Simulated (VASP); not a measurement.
Zn2SbO3:

```xyz
6
Lattice="5.4859 0.0000 0.0000 -2.7429 4.7509 0.0000 0.0000 0.0000 3.1752" Properties=species:S:1:pos:R:3 pbc="T T T"
Zn    2.7429    1.5836    0.0000
Zn    0.0000    3.1673    0.0000
Sb    0.0000    0.0000    0.0000
O     2.7429    0.0000    1.5876
O    -1.3715    2.3755    1.5876
O     1.3715    2.3755    1.5876
```

The cell was generated, and may not be a known phase.

```yaml
Program: VASP 6.6.1
Task: relaxation of cell and atoms
Functional: PBE
Potentials_or_basis: VASP PAW PBE potentials, release 64 (Zn, Sb, O)
Cutoff: 600 eV
k_mesh: 6 × 6 × 6
Occupations: gaussian, width 0.1 eV
Spin: no spin polarisation
```

At the start: pressure -11.7 GPa; volume 13.79 Å³/atom.

Where does the relaxation end?

Over 4 steps the energy falls by 182.2 meV/atom and the volume is 12.54 Å³/atom (-9.1 %); space group P6/mmm (No. 191, to 0.1 Å) before and after.

The path:
```tsv
step	energy change (eV)	largest force (eV/Å)	pressure (GPa)	volume (Å³)
1	0.0000	0.0000	-11.68	82.75
2	-0.9031	0.0000	10.47	70.77
3	-1.0764	0.0000	2.16	73.72
4	-1.0934	0.0000	0.01	75.24
```

Final structure:
```cif
data_structure
_symmetry_space_group_name_H-M 'P 1'
_symmetry_Int_Tables_number 1
_cell_length_a 5.5383
_cell_length_b 5.5383
_cell_length_c 2.8325
_cell_angle_alpha 90.000
_cell_angle_beta 90.000
_cell_angle_gamma 120.000
_cell_volume 75.24
loop_
_atom_site_label
_atom_site_type_symbol
_atom_site_fract_x
_atom_site_fract_y
_atom_site_fract_z
_atom_site_occupancy
Zn1 Zn 0.66667 0.33333 0.00000 1
Zn2 Zn 0.33333 0.66667 0.00000 1
Sb1 Sb 0.00000 0.00000 0.00000 1
O1 O 0.50000 0.00000 0.50000 1
O2 O 0.00000 0.50000 0.50000 1
O3 O 0.50000 0.50000 0.50000 1
```

Caveat: an odd number of electrons without spin polarisation forces a metal; a magnetic or distorted state may lie lower.

Timing: the PBE cell relaxation behind this (6 atoms in its input) took 3.2 min of wall time on one MPI rank of AMD EPYC 9R45 (Zen 5). The command was `mpirun -np 1 vasp_std > vasp.out`. The host was shared with other jobs.
